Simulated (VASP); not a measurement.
# WS2 in VASP: single point with PBEsol

Aim: the single point of WS2 with PBEsol.

All numbers are computed with VASP 6.6.1; they aren't measurements. Logs are shortened: lines on timing, memory, paths and dates and some standing lists are left out, and cuts for length are marked.

**1. The cell of the first run**

The cell holds a sheet with vacuum, 3 atoms: a = 3.146 Å, b = 3.146 Å, c = 30.080 Å, α = 90.00°, β = 90.00°, γ = 120.00°.

**2. Single point, PBEsol**

INCAR

```
PREC     = Accurate       # precision mode
ENCUT    = 400            # plane-wave cutoff, eV
EDIFF    = 1E-6           # SCF threshold, eV
ISMEAR   = 0              # smearing method
SIGMA    = 0.03           # smearing width, eV
LREAL    = F              # projectors in reciprocal space
LASPH    = T              # aspherical terms in the spheres
NELM     = 120            # most SCF steps
ALGO     = Normal         # electronic algorithm
ISIF     = 2              # what is computed and relaxed
LWAVE    = F              # write WAVECAR
LCHARG   = F              # write CHGCAR
LDIPOL   = T            
IDIPOL   = 3            
DIPOL    = 0.5 0.5 0.285
GGA      = PS             # functional
NBANDS   = 20             # bands
GGA_COMPAT= F            
NELMDL   = -8
```

KPOINTS

```
Automatic mesh
0
Gamma
  12 12 1
```

POSCAR

```
WS2
1.0
    3.1458462872      0.0000000000      0.0000000000
   -1.5729231436      2.7243828011      0.0000000000
    0.0000000000      0.0000000000     30.0800000023
S W
2 1
Direct
    0.6666666667      0.3333333333      0.2328140687
    0.6666666667      0.3333333333      0.3369997610
    0.3333333333      0.6666666667      0.2849069149
```

Potentials or basis: VASP PAW PBE potentials, release 64 (S, W_sv).

Started as:

```sh
> cat potpaw_PBE.64/S/POTCAR potpaw_PBE.64/W_sv/POTCAR > POTCAR
> mpirun -np 1 vasp_std > vasp.out
```

OUTCAR:

```text
PREC = Accurate
   ENCUT = 400
   EDIFF = 1E-6
   ISMEAR = 0
   LREAL = F
   LASPH = T
   NELM = 120
   ISIF = 2
   GGA = PS
   NELMDL = -8

 ion  position               nearest neighbor table
   1  0.667  0.333  0.233-   3 2.40   3 2.40   3 2.40
   2  0.667  0.333  0.337-   3 2.40   3 2.40   3 2.40
   3  0.333  0.667  0.285-   2 2.40   2 2.40   2 2.40   1 2.40   1 2.40   1 2.40

  LATTYP: Found a hexagonal cell.
 ALAT       =     3.1458462872
 C/A-ratio  =     9.5618149319

  Lattice vectors:

 A1 = (   3.1458462872,   0.0000000000,   0.0000000000)
 A2 = (  -1.5729231436,   2.7243828011,   0.0000000000)
 A3 = (   0.0000000000,   0.0000000000,  30.0800000023)

Analysis of symmetry for initial positions (statically):
=====================================================================
 Subroutine PRICEL returns:
 Original cell was already a primitive cell.

 Routine SETGRP: Setting up the symmetry group for a
 hexagonal supercell.

 Subroutine GETGRP returns: Found 12 space group operations
 (whereof  6 operations were pure point group operations)
 out of a pool of 24 trial point group operations.

The static configuration has the point symmetry C_3v.
 The point group associated with its full space group is D_3h.

Analysis of symmetry for dynamics (positions and initial velocities):
=====================================================================
 Subroutine PRICEL returns:
 Original cell was already a primitive cell.

 Routine SETGRP: Setting up the symmetry group for a
 hexagonal supercell.

 Subroutine GETGRP returns: Found 12 space group operations
 (whereof  6 operations were pure point group operations)
 out of a pool of 24 trial point group operations.

The dynamic configuration has the point symmetry C_3v.
 The point group associated with its full space group is D_3h.

 Subroutine INISYM returns: Found 12 space group operations
 (whereof  6 operations are pure point group operations),
 and found     1 'primitive' translations

----------------------------------------------------------------------------------------

                                     Primitive cell

  volume of cell :     257.8003

  direct lattice vectors                    reciprocal lattice vectors
     3.145846287  0.000000000  0.000000000     0.317879486  0.183527807  0.000000000
    -1.572923144  2.724382801  0.000000000     0.000000000  0.367055613  0.000000000
     0.000000000  0.000000000 30.080000002     0.000000000  0.000000000  0.033244681

  length of vectors
     3.145846287  3.145846287 30.080000002     0.367055613  0.367055613  0.033244681

  position of ions in fractional coordinates (direct lattice)
     0.666666667  0.333333333  0.232814069
     0.666666667  0.333333333  0.336999761
     0.333333333  0.666666667  0.284906915

  ion indices of the primitive-cell ions
   primitive index   ion index
                 1           1
                 2           2
                 3           3

----------------------------------------------------------------------------------------

 KPOINTS: Automatic mesh

Automatic generation of k-mesh.
 Grid dimensions read from file:
 generate k-points for:   12   12    1

 Generating k-lattice:

  Cartesian coordinates                     Fractional coordinates (reciprocal lattice)
     0.026489957  0.015293984  0.000000000     0.083333333  0.000000000  0.000000000
     0.000000000  0.030587968  0.000000000     0.000000000  0.083333333  0.000000000
     0.000000000  0.000000000  0.033244681     0.000000000  0.000000000  1.000000000

  Length of vectors
     0.030587968  0.030587968  0.033244681

  Shift w.r.t. Gamma in fractional coordinates (k-lattice)
     0.000000000  0.000000000  0.000000000

 Subroutine IBZKPT returns following result:
 ===========================================

 Found     19 irreducible k-points:

 Following reciprocal coordinates:
            Coordinates               Weight
  0.000000  0.000000  0.000000      1.000000
  0.083333  0.000000  0.000000      6.000000
  0.166667  0.000000  0.000000      6.000000
  0.250000  0.000000  0.000000      6.000000
  0.333333  0.000000  0.000000      6.000000
  0.416667  0.000000  0.000000      6.000000
[... 11 lines left out ...]
  0.333333  0.250000  0.000000     12.000000
  0.333333  0.333333  0.000000      2.000000
   k-points           NKPTS =     19   k-points in BZ     NKDIM =     19   number of bands    NBANDS=     20
   number of dos      NEDOS =    301   number of ions     NIONS =      3
   total plane-waves  NPLWV = 112896
   dimension x,y,z NGX =    24 NGY =   24 NGZ =  196
   dimension x,y,z NGXF=    48 NGYF=   48 NGZF=  392
   ions per type =               2   1
   NGX,Y,Z   is equivalent  to a cutoff of  12.68, 12.68, 10.83 a.u.
   NGXF,Y,Z  is equivalent  to a cutoff of  25.37, 25.37, 21.67 a.u.
 SYSTEM =  unknown system
   PREC   = accura    normal or accurate (medium, high low for compatibility)
   ISTART =      0    job   : 0-new  1-cont  2-samecut
   ICHARG =      2    charge: 1-file 2-atom 10-const
   ISPIN  =      1    spin polarized calculation?
   LNONCOLLINEAR =      F non collinear calculations
   LSORBIT =      F    spin-orbit coupling
   LASPH  =      T    aspherical Exc in radial PAW
   ENCUT  =  400.0 eV  29.40 Ry    5.42 a.u.   5.13  5.13 49.05*2*pi/ulx,y,z
   NELM   =    120;   NELMIN=  2; NELMDL= -8     # of ELM steps
   EDIFF  = 0.1E-05   stopping-criterion for ELM
   LREAL  =      F    real-space projection
   EDIFFG = 0.1E-04   stopping-criterion for IOM
   NSW    =      0    number of steps for IOM
   IBRION =     -1    ionic relax: 0-MD 1-quasi-New 2-CG
   NFREE  =      0    steps in history (QN), initial steepest desc. (CG)
   ISIF   =      2    stress and relaxation
   ISYM   =      2    0-nonsym 1-usesym 2-fastsym
   POTIM  = 0.5000    time-step for ionic-motion
   TEBEG  =    0.0;   TEEND  =   0.0 temperature during run
   PSTRESS=    0.0 pullay stress
   NELECT =      26.0000    total number of electrons
   NUPDOWN=      -1.0000    fix difference up-down
   EMIN   =  10.00;   EMAX   =-10.00  energy-range for DOS
   EFERMI =   0.00;   METHOD = LEGACY
   ISMEAR =     0;   SIGMA  =   0.03  broadening in eV -4-tet -1-fermi 0-gaus
   EFERMI_NEDOS =   21; number of points for ismear=-14 and -15
   IALGO  =     38    algorithm
   IMIX   =      4    mixing-type and parameters
     AMIX     =   0.40;   BMIX     =  1.00
     AMIX_MAG =   1.60;   BMIX_MAG =  1.00
  volume/ion in A,a.u.               =      85.93       579.91
  Fermi-wavevector in a.u.,A,eV,Ry     =   0.762029  1.440026  7.900741  0.580688
  Thomas-Fermi vector in A             =   1.861400
   LORBIT       =      0    0 simple, 1 ext, 2 COOP (PROOUT), +10 PAW based schemes
   GGA     = PS    functional components
   LHFCALC =     F    Hartree Fock is set to
   AEXX    =    0.0000 exact exchange contribution
   IVDW    =     0    specifies the selected vdW correction
   LEPSILON=     F    determine dielectric tensor
   LRPA    =     F    only Hartree local field effects (RPA)
 non-spin polarized calculation
 Gauss-broadening in eV      SIGMA  =   0.03
  energy-cutoff  :      400.00
  volume of cell :      257.80
 maximum number of plane-waves:      4705
 NGX is ok and might be reduce to    24

 dipolmoment           0.000000      0.000000     -0.000026 electrons x Angstroem

 number of electron      25.9999996 magnetization

 dipolmoment           0.000000      0.000000      0.000005 electrons x Angstroem

 Free energy of the ion-electron system (eV)
  ---------------------------------------------------
  ext. energy  EPLUGINS =         0.00000000
  ---------------------------------------------------
  free energy    TOTEN  =       -25.24741431 eV

  energy without entropy =      -25.24741431  energy(sigma->0) =      -25.24741431

 E-fermi :  -2.9581     XC(G=0):  -2.6183

 val. band max:       -3.1359429625   @ k =   0.3333   0.3333   0.0000
 cond. band min:      -1.1952154380   @ k =   0.3333   0.3333   0.0000
 fundamental gap:      1.9407275244
 Fermi energy:        -2.9580541049

 k-point     1 :       0.0000    0.0000    0.0000
  band No.  band energies     occupation
      1     -77.0422      2.00000
      2     -41.3196      2.00000
      3     -41.1250      2.00000
      4     -41.1250      2.00000
      5     -18.0272      2.00000
      6     -16.3341      2.00000
[... 12 lines left out ...]
     19       2.2722      0.00000
     20       2.5150      0.00000

 k-point     2 :       0.0833    0.0000    0.0000
  band No.  band energies     occupation
      1     -77.0408      2.00000
      2     -41.3149      2.00000
      3     -41.1512      2.00000
      4     -41.1311      2.00000
      5     -17.9060      2.00000
      6     -16.2894      2.00000
[... 12 lines left out ...]
     19       2.4135      0.00000
     20       2.7456      0.00000

 k-point     3 :       0.1667    0.0000    0.0000
  band No.  band energies     occupation
      1     -77.0371      2.00000
      2     -41.3020      2.00000
      3     -41.2221      2.00000
      4     -41.1476      2.00000
      5     -17.5606      2.00000
      6     -16.1625      2.00000
[... 12 lines left out ...]
     19       2.8247      0.00000
     20       3.1934      0.00000

 k-point     4 :       0.2500    0.0000    0.0000
  band No.  band energies     occupation
      1     -77.0322      2.00000
      2     -41.3176      2.00000
      3     -41.2842      2.00000
      4     -41.1700      2.00000
      5     -17.0459      2.00000
      6     -15.9755      2.00000
[... 12 lines left out ...]
     19       3.4619      0.00000
     20       3.8758      0.00000

 k-point     5 :       0.3333    0.0000    0.0000
  band No.  band energies     occupation
      1     -77.0272      2.00000
      2     -41.4115      2.00000
      3     -41.2664      2.00000
      4     -41.1923      2.00000
      5     -16.4601      2.00000
      6     -15.7690      2.00000
[... 12 lines left out ...]
     19       4.1269      0.00000
     20       4.2983      0.00000

 k-point     6 :       0.4167    0.0000    0.0000
  band No.  band energies     occupation
      1     -77.0235      2.00000
      2     -41.4793      2.00000
      3     -41.2534      2.00000
      4     -41.2086      2.00000
      5     -15.9610      2.00000
      6     -15.6020      2.00000
[... 12 lines left out ...]
     19       4.3903      0.00000
     20       4.5831      0.00000

 k-point     7 :       0.5000    0.0000    0.0000
  band No.  band energies     occupation
      1     -77.0222      2.00000
      2     -41.5040      2.00000
      3     -41.2486      2.00000
      4     -41.2145      2.00000
      5     -15.7563      2.00000
      6     -15.5368      2.00000
[... 12 lines left out ...]
     19       4.5009      0.00000
     20       4.8179      0.00000
[... 162 lines left out ...]
 k-point    15 :       0.3333    0.1667    0.0000
  band No.  band energies     occupation
      1     -77.0222      2.00000
      2     -41.4568      2.00000
      3     -41.2637      2.00000
      4     -41.2486      2.00000
      5     -15.7823      2.00000
      6     -15.5152      2.00000
[... 12 lines left out ...]
     19       5.1843      0.00000
     20       5.3925      0.00000

 k-point    16 :       0.4167    0.1667    0.0000
  band No.  band energies     occupation
      1     -77.0210      2.00000
      2     -41.4731      2.00000
      3     -41.2741      2.00000
      4     -41.2445      2.00000
      5     -15.6017      2.00000
      6     -15.4519      2.00000
[... 12 lines left out ...]
     19       5.5690      0.00000
     20       6.1401      0.00000

 k-point    17 :       0.2500    0.2500    0.0000
  band No.  band energies     occupation
      1     -77.0222      2.00000
      2     -41.4344      2.00000
      3     -41.2868      2.00000
      4     -41.2486      2.00000
      5     -15.7907      2.00000
      6     -15.5079      2.00000
[... 12 lines left out ...]
     19       4.9747      0.00000
     20       5.4190      0.00000

 k-point    18 :       0.3333    0.2500    0.0000
  band No.  band energies     occupation
      1     -77.0203      2.00000
      2     -41.4388      2.00000
      3     -41.3250      2.00000
      4     -41.2421      2.00000
      5     -15.5123      2.00000
      6     -15.3995      2.00000
[... 12 lines left out ...]
     19       4.6949      0.00000
     20       6.0509      0.00000

 k-point    19 :       0.3333    0.3333    0.0000
  band No.  band energies     occupation
      1     -77.0196      2.00000
      2     -41.4086      2.00000
      3     -41.3711      2.00000
      4     -41.2397      2.00000
      5     -15.4109      2.00000
      6     -15.3531      2.00000
[... 12 lines left out ...]
     19       4.0589      0.00000
     20       6.2374      0.00000

------------------------ aborting loop because EDIFF is reached ----------------------------------------

 vacuum level on the upper side and lower side of the slab       (xc-potential included)        -0.008        -0.008

  FORCE on cell =-STRESS in cart. coord.  units (eV):
  Direction    XX          YY          ZZ          XY          YZ          ZX
  --------------------------------------------------------------------------------------
  -------------------------------------------------------------------------------------
  Total        0.0320194      0.0320194      0.0339245      0.0000000     -0.0000000      0.0000000
  in kB        0.1989942      0.1989942      0.2108342      0.0000000     -0.0000000      0.0000000
  external PRESSURE =       0.2029409 kB  Pullay stress =       0.0000000 kB

 VOLUME and BASIS-vectors are now :
 -----------------------------------------------------------------------------
  energy-cutoff  :      400.00
  volume of cell :      257.80
      direct lattice vectors                 reciprocal lattice vectors
     3.145846287  0.000000000  0.000000000     0.317879486  0.183527807  0.000000000
    -1.572923144  2.724382801  0.000000000     0.000000000  0.367055613  0.000000000
     0.000000000  0.000000000 30.080000002     0.000000000  0.000000000  0.033244681

 POSITION                                       TOTAL-FORCE (eV/Angst)
 -----------------------------------------------------------------------------------
      1.57292      0.90813      7.00305         0.000000      0.000000     -0.019082
      1.57292      0.90813     10.13695         0.000000      0.000000      0.019082
     -0.00000      1.81626      8.57000        -0.000000     -0.000000     -0.000000
 -----------------------------------------------------------------------------------
    total drift:                               -0.000000      0.000000      0.000195

  FREE ENERGIE OF THE ION-ELECTRON SYSTEM (eV)
  ---------------------------------------------------
  free  energy   TOTEN  =       -25.2474143068 eV

  energy  without entropy=      -25.2474143068  energy(sigma->0) =      -25.24741431

 vacuum level on the upper side and lower side of the slab         2.562         2.562
```

Wall time 2.3 min (1 thread of Intel Xeon (Emerald Rapids), shared host); peak memory 0.34 GiB.

What came out:

```yaml
Free_energy: -25.2474 eV
Largest_force: 0.019 eV/Å
Band_gap_on_the_k_mesh: 1.94 eV
```

Forces in eV/Å, atoms in the order of the input:
```
S    0.000  0.000 -0.019
S    0.000  0.000  0.019
W    0.000  0.000  0.000
```

Caveat: the PAW data sets were made with another functional, which shifts forces and pressure a little; spin-orbit coupling is left out, which moves the levels of the heavy elements.
